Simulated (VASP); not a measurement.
Runs of VASP 6.6.1 on Ti. The structure is that of space group Im-3m (No. 229), or close to it. The cells are those of the table. 

```csv
cell,gap on the mesh (eV),pressure (GPa)
"a = 3.234, b = 3.234, c = 3.284 Å, 2 atoms",none,(b)
"a = 3.272, b = 3.272, c = 3.219 Å, 2 atoms",none,0.1
"a = 3.227, b = 3.227, c = 3.349 Å, 2 atoms",none,-1.1
"a = 3.199, b = 3.199, c = 3.349 Å, 2 atoms",none,0.9
"a = 3.260, b = 3.260, c = 3.219 Å, 2 atoms",none,1.0
"a = 3.216, b = 3.216, c = 3.317 Å, 2 atoms",none,(a)
```

Alike in all rows: task single point; level r2SCAN; potentials or basis VASP PAW PBE potentials, release 64 (Ti_sv); no spin polarisation; k mesh 16 × 16 × 16; cutoff (eV) 520; smearing gaussian 0.1 eV.

**Question.** Estimate the missing entries.

**Answer.** (a) 0.8; (b) 0.6.

Caveats: the PAW data sets were made with another functional, which shifts forces and pressure a little.

A gap of «none» marks levels without a gap at the run's occupations.

Cost: 6 timed runs behind this (r2SCAN single point; inputs of 2 atoms) needed 6.1 to 9.7 min of wall time each (median 8.6 min), on one MPI rank of various AMD EPYC and Intel Xeon processors. Launch command: `mpirun -np 1 vasp_std > vasp.out`. The hosts were shared, so the times are rough.
